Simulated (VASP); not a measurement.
Set up this calculation in VASP 6.6.1, as the native input.

* Task: relaxation of cell and atoms
* Functional: PBE
* Potentials or basis: VASP PAW PBE potentials, release 64 (Si, O)
* Cutoff: 600 eV
* k mesh: 6 × 6 × 4
* Occupations: gaussian, width 0.02 eV
* Spin: no spin polarisation
* Dipole correction: no
* Further INCAR settings: ALGO = Normal; EDIFF = 1e-07; IBRION = 2; EDIFFG = -0.005; NSW = 100; ISIF = 3

The structure of SiO2 lies in POSCAR:

```
SiO2
1.0
    4.9149661767      0.0000000000      0.0000000000
   -2.4574830884      4.2564855678      0.0000000000
    0.0000000000      0.0000000000      5.4313011400
Si O
3 6
Direct
    0.5310885900      0.5310885900      0.0000000000
    0.0000000000      0.4689114100      0.6666666700
    0.4689114100      0.0000000000      0.3333333300
    0.2692231100      0.4133942900      0.7848909800
    0.5866057100      0.8558288200      0.1182243100
    0.1441711800      0.7307768900      0.4515576500
    0.4133942900      0.2692231100      0.2151090200
    0.7307768900      0.1441711800      0.5484423500
    0.8558288200      0.5866057100      0.8817756900
```

The input as run:

INCAR

```
SYSTEM = SiO2
ALGO = Normal
EDIFF = 1E-7
EDIFFG = -0.005
ENCUT = 600
GGA = PE
IBRION = 2
ISIF = 3
ISMEAR = 0
LASPH = .TRUE.
LCHARG = .FALSE.
LREAL = .FALSE.
LWAVE = .FALSE.
NELM = 100
NSW = 100
PREC = Accurate
SIGMA = 0.02
```

KPOINTS

```
k-points
0
G
  6 6 4
  0 0 0
```

Potentials or basis: VASP PAW PBE potentials, release 64 (Si, O).

Run with:

```sh
$ cat potpaw_PBE.64/Si/POTCAR potpaw_PBE.64/O/POTCAR > POTCAR
$ mpirun -np 1 vasp_std > vasp.out
```

It gave:

The relaxed volume is 13.36 Å³/atom, the relaxed cell is a = 5.020 Å, b = 5.020 Å, c = 5.509 Å, α = 90.00°, β = 90.00°, γ = 120.00° and the space group after relaxing (to 0.05 Å) is P3_121 (No. 152). The energy gained by relaxing is 7.4 meV/atom. The ionic steps are 41. The pressure after relaxing is 0.0 GPa and the band gap on the k mesh is 5.69 eV, indirect (least direct gap 6.02 eV).

Run time: 31 min on 1 thread of Intel Xeon 6975P-C (shared host), peak memory 0.31 GiB.
